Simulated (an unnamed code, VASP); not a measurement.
## One calculation of Al2OsN3, two programs

```
CELL_PARAMETERS angstrom
2.78331 1.60695 2.52399
-2.78331 1.60695 2.52399
0.00000 -3.21389 2.52399
ATOMIC_POSITIONS crystal
Al 0.82775 0.82775 0.82775
Al 0.17225 0.17225 0.17225
Os 0.50000 0.50000 0.50000
N 0.50000 0.00000 0.50000
N 0.50000 0.50000 0.00000
N 0.00000 0.50000 0.50000
```

Change from the starting cell: species swapped into the Ce2Fe3Rh type (R-3m, No. 166).

Alike in both runs: functional PBE; k mesh 6 × 6 × 6; occupations gaussian, width 0.1 eV; collinear spin.

The unnamed code relaxed the structure, and its values are those at the end. VASP's run is a single point on that final structure, the one shown.

```csv
,VASP,unnamed code
version,VASP 6.6.1,unnamed code
potentials or method,"VASP PAW PBE potentials, release 64 (Al, Os, N)","scalar-relativistic, plane waves, PAW"
plane-wave cutoff (eV),520,420
valence electrons in the cell,29,37
```

The unnamed code gave:

| Property | Result |
| --- | --- |
| gap on the k mesh at the Fermi level (eV) | none |
| pressure (GPa) | 0.0 |
| rms of the force components (eV/Å) | 0.002 |
| net moment per atom (μB) | 0.00 |

Estimate VASP's values.

gap on the k mesh at the Fermi level (eV): none; pressure (GPa): 1.3; rms of the force components (eV/Å): 0.006; net moment per atom (μB): 0.00.

A gap of «none» marks a metal or a gap that the smearing closes. With one functional, cell and mesh, what is left measures potentials, basis and numerics. VASP's potentials hold 29 valence electrons a cell and the unnamed code's 37, so a difference there can come from the potentials and not from the codes. The unnamed code's warnings: seeded moment not kept.

Neither program's run includes spin-orbit coupling.

How long it took:

- unnamed code: 195 s of wall time on 1 thread of an Intel Xeon Platinum 8259CL (Skylake/Cascade Lake), started by `dft run input.yaml --threads 1 --pin off --max-ram 2560MiB --backend cpu --events-out ev --progress --plain --runs-dir out`.

Each time is that of a single run on a host shared with other jobs, which can slow it. The unnamed code's time covers its whole relaxation, of 17 steps. The unnamed code was a development build. These times show the scale of the cost.
